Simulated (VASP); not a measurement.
**Be3TeSe2: single point with PBE**

Be3TeSe2:

```
CELL_PARAMETERS angstrom
-1.82368 1.82368 7.47663
1.82368 -1.82368 7.47663
1.82368 1.82368 -7.47663
ATOMIC_POSITIONS crystal
Be 0.67648 0.67648 0.00000
Be 0.00000 0.00000 0.00000
Be 0.32352 0.32352 0.00000
Te 0.50000 0.50000 0.00000
Se 0.83040 0.83040 0.00000
Se 0.16960 0.16960 0.00000
```

The cell was generated, and may not be a known phase.

```yaml
Program: VASP 6.6.1
Task: single point
Functional: PBE
Potentials_or_basis: VASP PAW PBE potentials, release 64 (Be, Te, Se)
Cutoff: 600 eV
k_mesh: 4 × 4 × 4
Occupations: gaussian, width 0.15 eV
Spin: no spin polarisation
```

The pressure is 0.3 GPa, the largest force is 0.019 eV/Å and the band gap on the k mesh is zero (bands 12 and 13 overlap by 0.47 eV).

Forces on the atoms (eV/Å):
```
Be   0.000  0.000  0.019
Be   0.000  0.000  0.000
Be   0.000  0.000 -0.019
Te   0.000  0.000  0.000
Se   0.000  0.000  0.002
Se   0.000  0.000 -0.002
```

Levels at points of the mesh, in eV from the Fermi level:
| k point | band 9 | band 10 | band 11 | band 12 | band 13 | band 14 | band 15 | band 16 |
| --- | --- | --- | --- | --- | --- | --- | --- | --- |
| (0.00, 0.00, 0.00) | -2.55 | -0.71 | -0.26 | -0.26 | 0.27 | 0.63 | 3.14 | 3.94 |
| (0.50, 0.00, 0.00) | -1.14 | -1.03 | -0.40 | -0.06 | 2.38 | 2.55 | 2.63 | 2.83 |
| (0.50, 0.50, 0.00) | -4.05 | -3.85 | -3.19 | -2.80 | -0.38 | 1.64 | 2.50 | 3.70 |
| (0.50, 0.50, 0.50) | -1.31 | -1.31 | -1.27 | -1.27 | -0.51 | 3.40 | 3.51 | 4.45 |

Wall time 2.4 min on 1 thread of Intel Xeon 8481C, with other jobs on the host, peak memory 0.55 GiB.

Caveat: the k points lie up to 0.44 Å⁻¹ apart; semilocal functionals underestimate gaps, and a narrow one can read as zero; spin-orbit coupling is left out, which moves the levels of the heavy elements.
